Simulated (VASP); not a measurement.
The system is CsAs2.

```
Cs As
1.0
     0.00000    3.59014    3.59014
     3.59014    0.00000    3.59014
     3.59014    3.59014    0.00000
Cs As
1 2
Direct
  0.00000 0.00000 0.00000
  0.25000 0.25000 0.25000
  0.50000 0.50000 0.50000
```

The cell was generated, and may not be a known phase.

- Program: VASP 6.6.1
- Task: relaxation of cell and atoms
- Functional: PBE
- Potentials or basis: VASP PAW PBE potentials, release 64 (Cs_sv, As)
- Cutoff: 500 eV
- k mesh: 4 × 4 × 4
- Occupations: gaussian, width 0.1 eV
- Spin: no spin polarisation

At the start: pressure 5.2 GPa; volume 30.85 Å³/atom.

Question: Where does the relaxation end?

Answer: Over 3 steps the energy falls by 71.0 meV/atom and the volume is 35.93 Å³/atom (+16.5 %); space group F-43m (No. 216, to 0.1 Å) before and after.

Step by step:
```tsv
step	energy change (eV)	largest force (eV/Å)	pressure (GPa)	volume (Å³)
1	0.0000	0.0000	5.16	92.55
2	-0.2121	0.0000	0.28	106.50
3	-0.2131	0.0000	-0.02	107.78
```

Final structure:
```cif
data_structure
_symmetry_space_group_name_H-M 'P 1'
_symmetry_Int_Tables_number 1
_cell_length_a 5.3418
_cell_length_b 5.3418
_cell_length_c 5.3418
_cell_angle_alpha 60.000
_cell_angle_beta 60.000
_cell_angle_gamma 60.000
_cell_volume 107.78
loop_
_atom_site_label
_atom_site_type_symbol
_atom_site_fract_x
_atom_site_fract_y
_atom_site_fract_z
_atom_site_occupancy
Cs1 Cs 0.00000 0.00000 0.00000 1
As1 As 0.25000 0.25000 0.25000 1
As2 As 0.50000 0.50000 0.50000 1
```

Caveat: the k points lie up to 0.36 Å⁻¹ apart in the final cell, too coarse for converged energies and pressures of a metal; the volume moved by over 15 % at a fixed basis, so the end points are rough; an odd number of electrons without spin polarisation forces a metal; a magnetic or distorted state may lie lower.

The PBE cell relaxation behind this (3 atoms in its input) needed 77 s of wall time on one MPI rank of Intel Xeon 8481C. Command: `mpirun -np 1 vasp_std > vasp.out`. The host was shared, so the time is rough.
